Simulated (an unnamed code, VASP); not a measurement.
One calculation of Rh, two programs

Contents of POSCAR:

```
Rh
1.0
    2.7845412492      0.0000000000      0.0000000000
   -1.3922706246      2.4114834597      0.0000000000
    0.0000000000      0.0000000000      4.5153441684
Rh
2
Direct
    0.3333333333      0.6666666667      0.2500000000
    0.6666666667      0.3333333333      0.7500000000
```

File INCAR.step1:

```
PREC = Accurate ; ENCUT = 520
EDIFF = 1E-5 ; ISMEAR = -1
SIGMA = 0.05 ; LREAL = False
LASPH = True ; NELM = 80
ALGO = Normal ; ISIF = 2
LWAVE = True ; LCHARG = False
GGA = PE ; NBANDS = 22
```

File INCAR.step2:

```
PREC = Accurate ; ENCUT = 520
EDIFF = 1E-6 ; ISMEAR = -1
SIGMA = 0.05 ; LREAL = False
LASPH = True ; NELM = 80
ALGO = Normal ; ISIF = 2
LWAVE = False ; LCHARG = False
GGA = PE ; LHFCALC = True
HFSCREEN = 0.2079 ; PRECFOCK = Normal
ISTART = 1 ; NBANDS = 22
```

Contents of KPOINTS:

```
regular mesh
0
Gamma
  6 6 4
```

Contents of input:

```
crystal:
  lattice:
    - [2.7845412492, 0.0, 0.0]
    - [-1.3922706246, 2.4114834597, 0.0]
    - [0.0, 0.0, 4.5153441684]
  atoms:
    - { symbol: Rh, position: [0.3333333333, 0.6666666667, 0.25] }
    - { symbol: Rh, position: [0.6666666667, 0.3333333333, 0.75] }
hamiltonian:
  xc: hse06
  pseudopotentials: { kind: paw }
kpoints:
  mp_grid: { grid: [6, 6, 4] }
scf:
  occupations: { method: fermi_dirac, width: 0.05 }
output:
  forces: true
  stress: true
  eigenvalues: true
```

Alike in both runs: task single point; functional HSE06; k mesh 6 × 6 × 4; occupations fermi-dirac, width 0.05 eV; no spin polarisation.

```csv
,VASP,unnamed code
version,VASP 6.6.1,unnamed code
potentials or method,"VASP PAW PBE potentials, release 64 (Rh_pv)",unnamed-code PAW
plane-wave cutoff (eV),520,420
valence electrons in the cell,30,34
```

VASP gave:

- gap on the k mesh at the Fermi level (eV): none
- pressure (GPa): -24.6
- traceless stress, the component that is largest in VASP (GPa): -4.36

Which values does the unnamed code return?

gap on the k mesh at the Fermi level (eV): none; pressure (GPa): -25.1; traceless stress, the component that is largest in VASP (GPa): -4.42.

A gap of «none» marks a metal or a gap that the smearing closes. VASP's potentials hold 30 valence electrons a cell and the unnamed code's 34, so a difference there can come from the potentials and not from the codes.

The k mesh is coarse, so the values compare programs but aren't converged.

How long it took:

- unnamed code: 9.7 s of wall time on 1 NVIDIA H100 GPU, with 2 threads of an AMD EPYC 7R13 (Zen 3).

Each run was timed once on a shared host, so it is rough. A time includes anything else that the run computed. The unnamed code was a development build. These times show the scale of the cost.
